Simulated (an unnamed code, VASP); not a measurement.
**Ge2Sb2Te5 in VASP and in the unnamed code**

```xyz
9
Lattice="4.2328 0.0000 0.0000 -2.1164 3.6657 0.0000 0.0000 0.0000 17.4462" Properties=species:S:1:pos:R:3 pbc="T T T"
Te    0.0000    0.0000    0.0000
Te    2.1164    1.2219    3.7059
Te    0.0000    2.4438    7.3781
Te    2.1164    1.2219   10.0680
Te    0.0000    2.4438   13.7403
Sb    0.0000    2.4438    1.9808
Sb    2.1164    1.2219   15.4653
Ge    0.0000    0.0000    5.9471
Ge    0.0000    0.0000   11.4990
```

Alike in both runs: functional PBE; dispersion D3(BJ); k mesh 10 × 10 × 2; occupations gaussian, width 0.03 eV; no spin polarisation.

The unnamed code relaxed the structure, and its values are those at the end. VASP's run is a single point on that final structure, the one shown.

|  | VASP | unnamed code |
| --- | --- | --- |
| version | VASP 6.6.1 | unnamed code |
| potentials or method | VASP PAW PBE potentials, release 64 (Te, Sb, Ge_d) | scalar-relativistic, plane waves, PAW |
| plane-wave cutoff (eV) | 520 | 420 |
| valence electrons in the cell | 68 | 138 |

```csv
,VASP,unnamed code,unnamed code less VASP
gap on the k mesh at the Fermi level (eV),0.06,0.06,+0.006
least direct gap on the mesh (eV),0.22,0.21,-0.008
pressure (GPa),0.0,0.0,0.00
rms of the force components (eV/Å),0.010,0.000,-0.0100
```

VASP's potentials hold 68 valence electrons a cell and the unnamed code's 138, so a difference there can come from the potentials and not from the codes. The unnamed code's warnings: dispersion switch in reach, relaxed geometry near dispersion switch.

Spin-orbit coupling is off throughout.

Time and hardware:

|  | VASP | unnamed code |
| --- | --- | --- |
| wall time | not given | 59 s |
| run on | 1 core | 4 threads |
| processor | Intel Xeon 8259CL | Intel Xeon 6975P-C (Granite Rapids) |
| launch command | `mpirun -np 1 vasp_std > vasp.out` | `dft run input.yaml --threads 4 --pin off --max-ram 8192MiB --backend cpu --events-out ev --progress --plain --runs-dir out` |

Each time is that of a single run on a shared host, so it is rough. The unnamed code's time covers its whole relaxation, of 10 steps. The unnamed code was a development build. These times show the scale of the cost.
